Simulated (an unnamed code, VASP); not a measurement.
**One calculation of Al2Cu, two programs**

```xyz
3
Lattice="4.0534 0.0000 0.0000 0.0000 4.0534 0.0000 0.0000 0.0000 2.8112" Properties=species:S:1:pos:R:3 pbc="T T T"
Al    2.0267    0.0000    1.4056
Al    0.0000    2.0267    1.4056
Cu    0.0000    0.0000    0.0000
```

Alike in both runs: functional LDA; k mesh 8 × 8 × 12; occupations fermi-dirac, width 0.15 eV; no spin polarisation.

The unnamed code relaxed the structure, and its values are those at the end. VASP's run is a single point on that final structure, the one shown.

|  | VASP | unnamed code |
| --- | --- | --- |
| version | VASP 6.6.1 | unnamed code |
| potentials or method | VASP PAW LDA potentials, release 64 (Al, Cu), cutoff 520 eV | scalar-relativistic, plane waves, PAW |
| valence electrons in the cell | 17 | 25 |

The unnamed code gave:

* gap on the k mesh at the Fermi level (eV): none
* pressure (GPa): 0.0

Question: Which values does VASP return?

Answer: gap on the k mesh at the Fermi level (eV): none; pressure (GPa): 0.3.

LDA's correlation is that of Perdew and Zunger in VASP and of Perdew and Wang (1992) in the unnamed code. A gap of «none» marks a metal or a gap that the smearing closes. VASP's potentials hold 17 valence electrons a cell and the unnamed code's 25, so a difference there can come from the potentials and not from the codes.

Cost of the runs:

- unnamed code: 6.7 s of wall time on 4 threads of an Intel Xeon Platinum 8488C (Sapphire Rapids), started by `dft run input.yaml --threads 4 --pin off --max-ram 10240MiB --backend cpu --events-out ev --progress --plain --runs-dir out`.

Each run was timed once on a host shared with other jobs, which can slow it. The unnamed code's time covers its whole relaxation, of 4 steps. The unnamed code was a development build.
